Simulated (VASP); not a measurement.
# CsH (P6_3/mmc) in VASP: single point with HSE06

Aim: the single point of CsH with HSE06.

Program: VASP 6.6.1. These are calculated values, not measurements. Logs are shortened: lines on timing, memory, paths and dates and some standing lists are left out, and cuts for length are marked.

## Step 1: The cell of the first run

Symmetry: P6_3/mmc, No. 194, hexagonal system. The conventional cell has a = 5.339 Å, b = 5.339 Å, c = 6.352 Å, α = 90.00°, β = 90.00°, γ = 120.00°. Cs (site symmetry -6m2) has 5 H at 3.08 to 3.18 Å within 4.1 Å. H (site symmetry -6m2) has 5 Cs at 3.08 to 3.18 Å within 4.1 Å.

## Step 2: Single point, HSE06

File POSCAR:

```
CsH
1.0
    5.3394202767     -0.0000000001      0.0000000000
   -2.6697101383      4.6240736011      0.0000000000
    0.0000000000      0.0000000000      6.3516047824
Cs H
2 2
Direct
    0.3333333333      0.6666666667     -0.0624994659
    0.6666666667      0.3333333333      0.4375005341
    0.3333333333      0.6666666667      0.4374994659
    0.6666666667      0.3333333333      0.9374994659
```

File INCAR.step1:

```
SYSTEM = CsH
PREC = Accurate
ENCUT = 520
EDIFF = 1E-5
ISMEAR = 0
SIGMA = 0.01
LREAL = .False.
LASPH = .True.
NELM = 100
ALGO = Normal
ISIF = 2
LWAVE = .True.
LCHARG = .False.
NBANDS = 18
GGA = PE
```

File INCAR.step2:

```
SYSTEM = CsH
PREC = Accurate
ENCUT = 520
EDIFF = 1E-7
ISMEAR = 0
SIGMA = 0.01
LREAL = .False.
LASPH = .True.
NELM = 100
ALGO = Normal
ISIF = 2
LWAVE = .False.
LCHARG = .False.
GGA = PE
LHFCALC = .True.
HFSCREEN = 0.2079
PRECFOCK = Normal
NBANDS = 18
ISTART = 1
```

File KPOINTS:

```
regular mesh
0
Gamma
  4 4 4
  0 0 0
```

Potentials or basis: VASP PAW PBE potentials, release 64 (Cs_sv, H).

Launch:

```console
$ cat potpaw_PBE.64/Cs_sv/POTCAR potpaw_PBE.64/H/POTCAR > POTCAR
$ cp INCAR.step1 INCAR
$ mpirun -np 1 vasp_std > vasp.out
$ cp INCAR.step2 INCAR
$ mpirun -np 1 vasp_std > vasp.out
```

OUTCAR:

```text
SYSTEM = CsH
   PREC = Accurate
   ENCUT = 520
   EDIFF = 1E-7
   ISMEAR = 0
   LREAL = .False.
   LASPH = .True.
   NELM = 100
   ISIF = 2
   GGA = PE
   LHFCALC = .True.
   HFSCREEN = 0.2079
   PRECFOCK = Normal
   ISTART = 1

 ion  position               nearest neighbor table
   1  0.333  0.667  0.938-
   2  0.667  0.333  0.438-
   3  0.333  0.667  0.437-
   4  0.667  0.333  0.937-

  LATTYP: Found a hexagonal cell.
 ALAT       =     5.3394202767
 C/A-ratio  =     1.1895682402

  Lattice vectors:

 A1 = (   5.3394202767,  -0.0000000001,   0.0000000000)
 A2 = (  -2.6697101383,   4.6240736011,   0.0000000000)
 A3 = (   0.0000000000,   0.0000000000,   6.3516047824)

Analysis of symmetry for initial positions (statically):
=====================================================================
 Subroutine PRICEL returns:
 Original cell was already a primitive cell.

 Routine SETGRP: Setting up the symmetry group for a
 hexagonal supercell.

 Subroutine GETGRP returns: Found 24 space group operations
 (whereof  6 operations were pure point group operations)
 out of a pool of 24 trial point group operations.

The static configuration has the point symmetry C_3v.
 The point group associated with its full space group is D_6h.

Analysis of symmetry for dynamics (positions and initial velocities):
=====================================================================
 Subroutine PRICEL returns:
 Original cell was already a primitive cell.

 Routine SETGRP: Setting up the symmetry group for a
 hexagonal supercell.

 Subroutine GETGRP returns: Found 24 space group operations
 (whereof  6 operations were pure point group operations)
 out of a pool of 24 trial point group operations.

The dynamic configuration has the point symmetry C_3v.
 The point group associated with its full space group is D_6h.

 Subroutine INISYM returns: Found 24 space group operations
 (whereof  6 operations are pure point group operations),
 and found     1 'primitive' translations

----------------------------------------------------------------------------------------

                                     Primitive cell

[... 85 lines left out ...]
   IBRION =     -1    ionic relax: 0-MD 1-quasi-New 2-CG
   NFREE  =      0    steps in history (QN), initial steepest desc. (CG)
   ISIF   =      2    stress and relaxation
   ISYM   =      3    0-nonsym 1-usesym 2-fastsym
   POTIM  = 0.5000    time-step for ionic-motion
   TEBEG  =    0.0;   TEEND  =   0.0 temperature during run
   PSTRESS=    0.0 pullay stress
   NELECT =      20.0000    total number of electrons
   NUPDOWN=      -1.0000    fix difference up-down
   EMIN   =  10.00;   EMAX   =-10.00  energy-range for DOS
   EFERMI =   0.00;   METHOD = LEGACY
   ISMEAR =     0;   SIGMA  =   0.01  broadening in eV -4-tet -1-fermi 0-gaus
   EFERMI_NEDOS =   21; number of points for ismear=-14 and -15
   IALGO  =     38    algorithm
   IMIX   =      1    mixing-type and parameters
     AMIX     =   0.40;   BMIX     =  1.00
     AMIX_MAG =   1.60;   BMIX_MAG =  1.00
  volume/ion in A,a.u.               =      39.21       264.57
  Fermi-wavevector in a.u.,A,eV,Ry     =   0.824045  1.557219  9.239030  0.679050
  Thomas-Fermi vector in A             =   1.935661
   LORBIT       =      0    0 simple, 1 ext, 2 COOP (PROOUT), +10 PAW based schemes
   GGA     = PE    functional components
   LHFCALC =     T    Hartree Fock is set to
   PRECFOCK=normal    Normal, Fast or Accurate (Low or Medium for compatibility)
   ENCUT4O =  -1.0   cutoff for four orbital integrals eV
   NKREDX  =     1    reduce k-point grid by
   NKREDY  =     1    reduce k-point grid by
   NKREDZ  =     1    reduce k-point grid by
   AEXX    =    0.2500 exact exchange contribution
   HFSCREEN=    0.2079 screening length (either q_TF or 0.3 A-1)
   HFSCREENC=   0.2079 screening length for correlation (either q_TF or 0.3 A-1)
   ENCUTFOCK=  -1.0 apply spherical cutoff to Coloumb kernel
   IVDW    =     0    specifies the selected vdW correction
   LEPSILON=     F    determine dielectric tensor
   LRPA    =     F    only Hartree local field effects (RPA)
 non-spin polarized calculation
 Gauss-broadening in eV      SIGMA  =   0.01
  energy-cutoff  :      520.00
  volume of cell :      156.82
 maximum number of plane-waves:      4248
 NGX is ok and might be reduce to    40

 number of electron      19.9999997 magnetization

 Free energy of the ion-electron system (eV)
  ---------------------------------------------------
  ext. energy  EPLUGINS =         0.00000000
  ---------------------------------------------------
  free energy    TOTEN  =       -10.30572680 eV

  energy without entropy =      -10.30572680  energy(sigma->0) =      -10.30572680

 E-fermi :  -1.2595     XC(G=0):  -5.3722

 val. band max:       -1.3789006110   @ k =   0.2500   0.2500   0.5000
 cond. band min:       2.5754338083   @ k =   0.5000  -0.0000   0.2500
 fundamental gap:      3.9543344194
 Fermi energy:        -1.2595287747

 k-point     1 :       0.0000    0.0000    0.0000
  band No.  band energies     occupation
      1     -24.0055      2.00000
      2     -23.9014      2.00000
      3     -10.1107      2.00000
      4      -9.8430      2.00000
      5      -9.8430      2.00000
      6      -9.6241      2.00000
[... 229 lines left out ...]
      5      -9.8092      2.00000
      6      -9.8092      2.00000
[... 10 lines left out ...]
     17       6.5170      0.00000
     18       6.5170      0.00000

------------------------ aborting loop because EDIFF is reached ----------------------------------------

  FORCE on cell =-STRESS in cart. coord.  units (eV):
  Direction    XX          YY          ZZ          XY          YZ          ZX
  --------------------------------------------------------------------------------------
  -------------------------------------------------------------------------------------
  Total       -0.0092093     -0.0092093      0.0576940      0.0000000      0.0000000      0.0000000
  in kB       -0.0940877     -0.0940877      0.5894392      0.0000000      0.0000000      0.0000000
  external PRESSURE =       0.1337546 kB  Pullay stress =       0.0000000 kB

 VOLUME and BASIS-vectors are now :
 -----------------------------------------------------------------------------
  energy-cutoff  :      520.00
  volume of cell :      156.82
      direct lattice vectors                 reciprocal lattice vectors
     5.339420277 -0.000000000  0.000000000     0.187286250  0.108129767  0.000000000
    -2.669710138  4.624073601  0.000000000     0.000000000  0.216259534  0.000000000
     0.000000000  0.000000000  6.351604782     0.000000000  0.000000000  0.157440526

 POSITION                                       TOTAL-FORCE (eV/Angst)
 -----------------------------------------------------------------------------------
     -0.00000      3.08272      5.95463         0.000000     -0.000000     -0.000000
      2.66971      1.54136      2.77883        -0.000000      0.000000     -0.000000
     -0.00000      3.08272      2.77882        -0.000000     -0.000000      0.000000
      2.66971      1.54136      5.95463        -0.000000     -0.000000      0.000000
 -----------------------------------------------------------------------------------
    total drift:                                0.000000      0.000000      0.000392

  FREE ENERGIE OF THE ION-ELECTRON SYSTEM (eV)
  ---------------------------------------------------
  free  energy   TOTEN  =       -10.3057267964 eV

  energy  without entropy=      -10.3057267964  energy(sigma->0) =      -10.30572680
```

OSZICAR.step1:

```text
N       E                     dE             d eps       ncg     rms          rms(c)
DAV:   1     0.126137965948E+03    0.12614E+03   -0.74327E+03   432   0.867E+02
DAV:   2     0.284330572486E+01   -0.12329E+03   -0.11915E+03   544   0.156E+02
DAV:   3    -0.107815429410E+02   -0.13625E+02   -0.13598E+02   540   0.608E+01
DAV:   4    -0.109507940496E+02   -0.16925E+00   -0.16921E+00   602   0.803E+00
DAV:   5    -0.109519697562E+02   -0.11757E-02   -0.11756E-02   550   0.628E-01    0.558E+00
DAV:   6    -0.931024472011E+01    0.16417E+01   -0.19189E+00   462   0.385E+00    0.237E+00
DAV:   7    -0.894607540685E+01    0.36417E+00   -0.22745E+00   486   0.363E+00    0.110E+00
DAV:   8    -0.903382013630E+01   -0.87745E-01   -0.27428E-01   460   0.169E+00    0.732E-01
DAV:   9    -0.901223919327E+01    0.21581E-01   -0.13965E-01   464   0.102E+00    0.134E-01
DAV:  10    -0.901613394162E+01   -0.38947E-02   -0.15465E-02   484   0.402E-01    0.256E-01
DAV:  11    -0.901504726734E+01    0.10867E-02   -0.25346E-03   452   0.167E-01    0.110E-01
DAV:  12    -0.901464525497E+01    0.40201E-03   -0.23751E-03   478   0.131E-01    0.806E-03
DAV:  13    -0.901465823294E+01   -0.12978E-04   -0.88468E-05   396   0.331E-02    0.241E-03
DAV:  14    -0.901466019899E+01   -0.19661E-05   -0.18561E-06   428   0.775E-03
   1 F= -.90146602E+01 E0= -.90146602E+01  d E =-.737724E-17
```

Wall time 45 min (1 thread of Intel Xeon 8259CL, shared host); peak memory 0.4 GiB.

Results:

* Free energy: -10.3057 eV
* Pressure: 0.0 GPa
* Band gap on the k mesh: 3.95 eV (least direct gap 3.99 eV)

Caveat: the structure was generated, so it needn't be the stable form of CsH; the PAW data sets were made with another functional, which shifts forces and pressure a little; spin-orbit coupling is left out, which moves the levels of the heavy elements. A k mesh can miss the band edges.
